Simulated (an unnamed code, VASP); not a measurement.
One calculation of Si2Mo, two programs

Contents of INCAR:

```
SYSTEM = Si2Mo
ALGO = Normal
EDIFF = 1E-8
ENCUT = 520
GGA = PS
ISIF = 2
ISMEAR = -1
LASPH = .TRUE.
LCHARG = .FALSE.
LEFG = .TRUE.
LREAL = .FALSE.
LWAVE = .FALSE.
NBANDS = 18
NELM = 60
PREC = Accurate
SIGMA = 0.08
```

KPOINTS

```
k-points
0
G
  16 16 16
  0 0 0
```

The input POSCAR:

```
Si2Mo
1.0
   -1.5673377739      1.5673377739      3.8502632003
    1.5673377739     -1.5673377739      3.8502632003
    1.5673377739      1.5673377739     -3.8502632003
Si Mo
2 1
Direct
    0.3330000000      0.3330000000      0.0000000000
    0.6670000000      0.6670000000      0.0000000000
    0.0000000000      0.0000000000      0.0000000000
```

Input for the unnamed code:

```yaml
crystal:
  lattice:
    - [-1.5673377739, 1.5673377739, 3.8502632003]
    - [1.5673377739, -1.5673377739, 3.8502632003]
    - [1.5673377739, 1.5673377739, -3.8502632003]
  atoms:
    - { symbol: Si, position: [0.333, 0.333, 0.0] }
    - { symbol: Si, position: [0.667, 0.667, 0.0] }
    - { symbol: Mo, position: [0.0, 0.0, 0.0] }
kpoints:
  mp_grid: { grid: [16, 16, 16] }
scf:
  occupations: { method: fermi_dirac, width: 0.08 }
hamiltonian:
  xc: pbesol
  pseudopotentials: { kind: paw }
output:
  forces: true
  stress: true
  eigenvalues: true
  efg: { contact_densities: true }
  write_density: true
  write_potential: true
  elf: true
  volumetric_format: npy
```

Change from the starting cell: volume scaled by 0.94, PAW files.

Alike in both runs: task electric field gradients; functional PBEsol; k mesh 16 × 16 × 16; occupations fermi-dirac, width 0.08 eV; no spin polarisation.

```csv
,VASP,unnamed code
version,VASP 6.6.1,unnamed code
potentials or method,"VASP PAW PBE potentials, release 64 (Si, Mo_sv)","PAW with the unnamed code's default frozen-core files, scalar-relativistic"
plane-wave cutoff (eV),520,420
valence electrons in the cell,22,22
```

VASP gave:

| Property | Result |
| --- | --- |
| pressure (GPa) | 12.7 |
| traceless stress, the component that is largest in VASP (GPa) | 0.52 |
| rms of the force components (eV/Å) | 0.106 |
| size of Vzz on the site where it differs most (V/Å²) | 13.7 |

Problem. Estimate the unnamed code's values.

Solution. Pressure (GPa): 12.2; traceless stress, the component that is largest in VASP (GPa): 0.50; rms of the force components (eV/Å): 0.108; size of Vzz on the site where it differs most (V/Å²): 13.4.

VASP's potentials were made for PBE, not for PBEsol. Atom by atom the forces differ by 0.003 eV/Å (rms over components).

Time and hardware:

- unnamed code: 16 s of wall time on 1 thread of an Arm Neoverse V2, started by `dft run input.yaml --threads 1 --pin off --max-ram 4096MiB --backend cpu --events-out ev --progress --plain --runs-dir out`.

Each run was timed once on a host shared with other jobs, which can slow it. A time includes anything else that the run computed. The unnamed code was a development build.
